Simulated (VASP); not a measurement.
# Si2Mo (I4/mmm) in VASP: further runs, part 2 of 2

VASP 6.6.1.

## (3) Single point, PBE

Contents of INCAR:

```
SYSTEM = Si2Mo
  PREC = Accurate
  ENCUT = 520
  EDIFF = 1E-6
  ISMEAR = 0
  SIGMA = 0.15
  LREAL = .FALSE.
  LASPH = .TRUE.
  NELM = 100
  ALGO = Normal
  ISIF = 2
  LWAVE = .FALSE.
  LCHARG = .FALSE.
  GGA = PE
  NBANDS = 18
```

Contents of KPOINTS:

```
regular mesh
0
G
  22 22 22
  0 0 0
```

Contents of POSCAR:

```
Si2Mo
1.0
   -1.6304596209      1.6304596209      3.8308238419
    1.6304596209     -1.6304596209      3.8308238419
    1.6304596209      1.6304596209     -3.8308238419
Si Mo
2 1
Direct
    0.3350991396      0.3350991396      0.0000000000
    0.6649008604      0.6649008604      0.0000000000
    0.0000000000      0.0000000000      0.0000000000
```

Potentials or basis: VASP PAW PBE potentials, release 64 (Si, Mo_sv).

The run is started by

```sh
> cat potpaw_PBE.64/Si/POTCAR potpaw_PBE.64/Mo_sv/POTCAR > POTCAR
> mpirun -np 1 vasp_std > vasp.out
```

OUTCAR:

```text
SYSTEM = Si2Mo
   PREC = Accurate
   ENCUT = 520
   EDIFF = 1E-6
   ISMEAR = 0
   LREAL = .FALSE.
   LASPH = .TRUE.
   NELM = 100
   ISIF = 2
   GGA = PE

 ion  position               nearest neighbor table
   1  0.335  0.335  0.000-   2 2.53   3 2.57   3 2.63   3 2.63   3 2.63   3 2.63   2 2.65   2 2.65
                             2 2.65   2 2.65
   2  0.665  0.665  0.000-   1 2.53   3 2.57   3 2.63   3 2.63   3 2.63   3 2.63   1 2.65   1 2.65
                             1 2.65   1 2.65
   3  0.000  0.000  0.000-   1 2.57   2 2.57   1 2.63   2 2.63   2 2.63   2 2.63   1 2.63   1 2.63
                             2 2.63   1 2.63

  LATTYP: Found a body centered tetragonal cell.
 ALAT       =     3.2609192418
 C/A-ratio  =     2.3495361632

  Lattice vectors:

 A1 = (  -1.6304596209,   1.6304596209,   3.8308238419)
 A2 = (   1.6304596209,  -1.6304596209,   3.8308238419)
 A3 = (   1.6304596209,   1.6304596209,  -3.8308238419)

Analysis of symmetry for initial positions (statically):
=====================================================================
 Subroutine PRICEL returns:
 Original cell was already a primitive cell.

 Routine SETGRP: Setting up the symmetry group for a
 body centered tetragonal supercell.

 Subroutine GETGRP returns: Found 16 space group operations
 (whereof 16 operations were pure point group operations)
 out of a pool of 16 trial point group operations.

The static configuration has the point symmetry D_4h.

Analysis of symmetry for dynamics (positions and initial velocities):
=====================================================================
 Subroutine PRICEL returns:
 Original cell was already a primitive cell.

 Routine SETGRP: Setting up the symmetry group for a
 body centered tetragonal supercell.

 Subroutine GETGRP returns: Found 16 space group operations
 (whereof 16 operations were pure point group operations)
 out of a pool of 16 trial point group operations.

The dynamic configuration has the point symmetry D_4h.

 Subroutine INISYM returns: Found 16 space group operations
 (whereof 16 operations are pure point group operations),
[... 120 lines left out ...]
  Fermi-wavevector in a.u.,A,eV,Ry     =   1.333189  2.519361 24.182889  1.777392
  Thomas-Fermi vector in A             =   2.462066
   LORBIT       =      0    0 simple, 1 ext, 2 COOP (PROOUT), +10 PAW based schemes
   GGA     = PE    functional components
   LHFCALC =     F    Hartree Fock is set to
   AEXX    =    0.0000 exact exchange contribution
   IVDW    =     0    specifies the selected vdW correction
   LEPSILON=     F    determine dielectric tensor
   LRPA    =     F    only Hartree local field effects (RPA)
 non-spin polarized calculation
 Gauss-broadening in eV      SIGMA  =   0.15
  energy-cutoff  :      520.00
  volume of cell :       40.74
 maximum number of plane-waves:      1115
 NGX is ok and might be reduce to    36

 number of electron      22.0000000 magnetization

 Free energy of the ion-electron system (eV)
  ---------------------------------------------------
  ext. energy  EPLUGINS =         0.00000000
  ---------------------------------------------------
  free energy    TOTEN  =       -23.20747195 eV

  energy without entropy =      -23.20507332  energy(sigma->0) =      -23.20627263

 E-fermi :  11.9435     XC(G=0): -12.3632

 val. band max:       11.9399900230   @ k =  -0.4545   0.5000   0.3182
 cond. band min:      11.9538559312   @ k =  -0.4091   0.4091   0.4091
 fundamental gap:      0.0138659082
 Fermi energy:        11.9435203085

 k-point     1 :       0.0000    0.0000    0.0000
  band No.  band energies     occupation
      1     -48.6834      2.00000
      2     -22.8005      2.00000
      3     -22.7874      2.00000
      4     -22.7874      2.00000
      5      -1.2396      2.00000
      6       5.8185      2.00000
[... 481 lines left out ...]
      5       1.9404      2.00000
      6       3.2373      2.00000
[... 10 lines left out ...]
     17      18.7669      0.00000
     18      19.7973      0.00000

 [... further k-points ...]

------------------------ aborting loop because EDIFF is reached ----------------------------------------

  FORCE on cell =-STRESS in cart. coord.  units (eV):
  Direction    XX          YY          ZZ          XY          YZ          ZX
  --------------------------------------------------------------------------------------
  -------------------------------------------------------------------------------------
  Total       -1.0592338     -1.0592338      3.1031433      0.0000000      0.0000000      0.0000000
  in kB      -41.6610450    -41.6610450    122.0506636      0.0000000      0.0000000      0.0000000
  external PRESSURE =      12.9095246 kB  Pullay stress =       0.0000000 kB

 VOLUME and BASIS-vectors are now :
 -----------------------------------------------------------------------------
  energy-cutoff  :      520.00
  volume of cell :       40.74
      direct lattice vectors                 reciprocal lattice vectors
    -1.630459621  1.630459621  3.830823842     0.000000000  0.306661995  0.130520228
     1.630459621 -1.630459621  3.830823842     0.306661995  0.000000000  0.130520228
     1.630459621  1.630459621 -3.830823842     0.306661995  0.306661995  0.000000000

 POSITION                                       TOTAL-FORCE (eV/Angst)
 -----------------------------------------------------------------------------------
      0.00000      0.00000      2.56741        -0.000000     -0.000000     -0.029462
      0.00000      0.00000      5.09424         0.000000      0.000000      0.029462
      0.00000      0.00000      0.00000         0.000000      0.000000      0.000000
 -----------------------------------------------------------------------------------
    total drift:                               -0.000000     -0.000000      0.000000

  FREE ENERGIE OF THE ION-ELECTRON SYSTEM (eV)
  ---------------------------------------------------
  free  energy   TOTEN  =       -23.2074719479 eV

  energy  without entropy=      -23.2050733197  energy(sigma->0) =      -23.20627263
```

Run time: 5.6 min. Hardware: 1 thread of Intel Xeon 6975P-C (Granite Rapids), shared host; peak memory 0.66 GiB.

What came out:

| Quantity | Value |
| --- | --- |
| Free energy | -23.2075 eV |
| Pressure | 1.3 GPa |
| Largest force | 0.029 eV/Å |
| Band gap on the k mesh | zero (bands 11 and 12 overlap by 0.83 eV) |

Forces on the atoms (eV/Å):
```
Si   0.000  0.000 -0.029
Si   0.000  0.000  0.029
Mo   0.000  0.000  0.000
```

Stress tensor (GPa, compression positive):
```
-4.17  0.00  0.00
 0.00 -4.17  0.00
 0.00  0.00 12.21
```

Caveat: the stress differs along the axes, from -4 to 12 GPa.

## (4) Single point, PBE

Contents of INCAR:

```
PREC     = Accurate       # precision mode
ENCUT    = 520            # plane-wave cutoff, eV
EDIFF    = 1E-6           # SCF threshold, eV
ISMEAR   = 0              # smearing method
SIGMA    = 0.15           # smearing width, eV
LREAL    = False          # projectors in reciprocal space
LASPH    = True           # aspherical terms in the spheres
NELM     = 80             # most SCF steps
ALGO     = Normal         # electronic algorithm
ISIF     = 2              # what is computed and relaxed
LWAVE    = False          # write WAVECAR
LCHARG   = False          # write CHGCAR
GGA      = PE             # functional
NBANDS   = 18             # bands
```

Contents of KPOINTS:

```
regular mesh
0
Gamma
  22 22 22
```

Contents of POSCAR:

```
Si2Mo
1.0
   -1.5824768268      1.5824768268      4.0666571443
    1.5824768268     -1.5824768268      4.0666571443
    1.5824768268      1.5824768268     -4.0666571443
Si Mo
2 1
Direct
    0.3350991396      0.3350991396      0.0000000000
    0.6649008604      0.6649008604      0.0000000000
    0.0000000000      0.0000000000      0.0000000000
```

The run is started by

```sh
> cat potpaw_PBE.64/Si/POTCAR potpaw_PBE.64/Mo_sv/POTCAR > POTCAR
> mpirun -np 1 vasp_std > vasp.out
```

Run time: 5.8 min. Hardware: 1 thread of Intel Xeon 6975P-C (Granite Rapids), shared host; peak memory 0.66 GiB.

Results (log left out):

```
Free energy            : -23.1903 eV
Pressure               : -0.2 GPa
Largest force          : 0.054 eV/Å
Band gap on the k mesh : zero (bands 11 and 12 overlap by 0.93 eV)
```

Forces in eV/Å, atoms in the order of the input:
```
Si   0.000  0.000  0.054
Si   0.000  0.000 -0.054
Mo   0.000  0.000  0.000
```

Stress tensor (GPa, compression positive):
```
  5.49   0.00   0.00
  0.00   5.49   0.00
  0.00   0.00 -11.49
```

Levels at points of the mesh, in eV from the Fermi level:
| k point | band 9 | band 10 | band 11 | band 12 | band 13 | band 14 |
| --- | --- | --- | --- | --- | --- | --- |
| (0.00, 0.00, 0.00) | -2.45 | -2.45 | 0.52 | 3.19 | 3.29 | 3.65 |
| (0.50, 0.00, 0.00) | -2.70 | -2.39 | -0.44 | 2.28 | 3.28 | 3.61 |
| (0.50, 0.50, 0.00) | -4.40 | -3.37 | -1.23 | 2.41 | 2.49 | 2.56 |
| (0.50, 0.50, 0.50) | -0.68 | -0.68 | -0.24 | -0.24 | 0.62 | 3.76 |

Caveat: the stress differs along the axes, from -11 to 5 GPa.

## (5) Summary

| cell | gap on the mesh (eV) | pressure (GPa) | largest force (eV/Å) |
| --- | --- | --- | --- |
| a = 4.738 Å, angles 141.6, 141.6, 55.4°, 3 atoms | none | 0.4 | 0.13 |
| a = 4.471 Å, angles 137.2, 137.2, 62.1°, 3 atoms | none | 1.3 | 0.03 |
| a = 4.642 Å, angles 140.1, 140.1, 57.6°, 3 atoms | none | -0.2 | 0.05 |

Alike in all rows: task single point; level PBE; potentials or basis VASP PAW PBE potentials, release 64 (Si, Mo_sv); no spin polarisation; k mesh 22 × 22 × 22; cutoff (eV) 520; smearing gaussian 0.15 eV.

Caveats: the stress differs along the axes, from -20 to 10 GPa (at least some runs); the stress differs along the axes, from -4 to 12 GPa (at least some runs); the stress differs along the axes, from -11 to 5 GPa (at least some runs).

Total energies depend on the potentials used, so only differences within one code and one set of settings carry meaning.
